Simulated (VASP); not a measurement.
Write the native input for VASP 6.6.1 that does the following.

```
Task                   : relaxation of the atoms
Functional             : PBE
Potentials or basis    : VASP PAW PBE potentials, release 64 (Cr_pv)
Cutoff                 : 450 eV
k mesh                 : 10 × 10 × 1
Occupations            : fermi-dirac, width 0.08 eV
Spin                   : collinear spin, ferromagnetic start
Starting moments       : [2.0, 2.0, 2.0, 2.0] μB
Dipole correction      : yes
Further INCAR settings : ALGO = Normal; EDIFF = 1e-07; NELMDL = -8; IBRION = 2; EDIFFG = -0.01; NSW = 60
```

The structure of Cr lies in POSCAR:

```
Cr
1.0
    4.0283716202      0.0000000000      0.0000000000
   -2.0141858101      3.4886721590      0.0000000000
    0.0000000000      0.0000000000     15.4669000000
Cr
4
Direct
    0.0000000000      0.0000000000      0.4202534528
    0.3333333340      0.6666666660      0.4734178174
    0.6666666670      0.3333333330      0.5265821823
    0.0000000000      0.0000000000      0.5797465472
```

The input as run:

INCAR

```
ALGO = Normal
DIPOL = 0.5 0.5 0.500
EDIFF = 1E-7
EDIFFG = -0.01
ENCUT = 450
GGA = PE
GGA_COMPAT = F
IBRION = 2
IDIPOL = 3
ISIF = 2
ISMEAR = -1
ISPIN = 2
KPAR = 4
LASPH = T
LCHARG = F
LDIPOL = T
LMAXMIX = 4
LORBIT = 11
LREAL = F
LWAVE = F
MAGMOM = 2 2 2 2
NELM = 200
NELMDL = -8
NELMIN = 4
NSW = 60
PREC = Accurate
SIGMA = 0.08
```

KPOINTS

```
k-points
0
Gamma
  10 10 1
```

Potentials or basis: VASP PAW PBE potentials, release 64 (Cr_pv).

Run with:

```sh
$ cat potpaw_PBE.64/Cr_pv/POTCAR > POTCAR
$ mpirun -np 4 vasp_std > vasp.out
```

Results of the run:

- Energy gained by relaxing: 82.9 meV/atom
- Ionic steps: 5
- Largest force after relaxing: 0.008 eV/Å
- Net moment: 3.83 μB per cell
- Site moments: Cr +3.17, -1.50 (each value once) μB
- Valence electrons inside the program's atomic spheres: Cr 10.58, 10.92 (each value once)

Wall time 11 min on 4 MPI ranks on Intel(R) Xeon(R) Platinum 8259CL CPU @ 2.50GHz (Skylake/Cascade Lake), on a shared host, peak memory 0.42 GiB a rank.
